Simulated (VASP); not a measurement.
Here is a VASP 6.6.1 calculation.

INCAR

```
PREC = Accurate
ENCUT = 520
EDIFF = 1E-7
ISMEAR = -1
SIGMA = 0.052
LREAL = Auto
LASPH = T
NELM = 60
ALGO = Normal
ISIF = 2
LWAVE = F
LCHARG = F
GGA = PS
NBANDS = 86
```

KPOINTS

```
Automatic mesh
0
Gamma
  2 2 2
```

File POSCAR:

```
Cd2TeO
1.0
    8.4102701457      0.0000000000      0.0000000000
    0.0000000000      8.4102701457      0.0000000000
    0.0000000000      0.0000000000      5.4007118079
O Cd Te
4 8 4
Direct
   -0.0121292180     -0.0034465005      0.0164100591
   -0.0066222605      0.5059061036     -0.0028301825
    0.4863968611     -0.0000109390     -0.0188876955
    0.5033299676      0.4930302985     -0.0420194612
    0.0024093162      0.2474033490      0.8487046084
    0.2505737585      0.0144148758      0.1718754922
   -0.0022486793      0.7585619593      0.8487242354
    0.2585258217      0.4916894378      0.1569235742
    0.5108543395      0.2412534871      0.8354048800
    0.7327073796      0.0045260139      0.1532344308
    0.5015377541      0.7604674867      0.8169702730
    0.7480765648      0.5113075948      0.1550823354
    0.2480311528      0.2431588956      0.4871872623
    0.2598097281      0.7520872565      0.5244160586
    0.7452411030      0.2372332833      0.4983320895
    0.7484109180      0.7419888888      0.5075218041
```

Potentials or basis: VASP PAW PBE potentials, release 64 (O, Cd, Te).

Launch:

```bash
$ cat potpaw_PBE.64/O/POTCAR potpaw_PBE.64/Cd/POTCAR potpaw_PBE.64/Te/POTCAR > POTCAR
$ mpirun -np 1 vasp_std > vasp.out
```

Task: Estimate the pressure.

Result: 0.1 GPa.

Task: Predict the band gap on the k mesh.

Result: Zero (bands 72 and 73 overlap by 0.11 eV).

Task: What does it give for the largest force?

Result: 1.815 eV/Å.

Stress tensor (GPa, compression positive):
```
-0.17 -0.01 -0.18
-0.01 -0.38  1.50
-0.18  1.50  0.93
```

Caveat: the k points lie up to 0.58 Å⁻¹ apart; semilocal functionals underestimate gaps, and a narrow one can read as zero; the PAW data sets were made with another functional, which shifts forces and pressure a little; spin-orbit coupling is left out, which moves the levels of the heavy elements.

The PBEsol single point behind this (16 atoms in its input) took 3.2 min of wall time on one MPI rank of Intel Xeon 6975P-C (Granite Rapids). The host was shared with other jobs, which can slow a run.
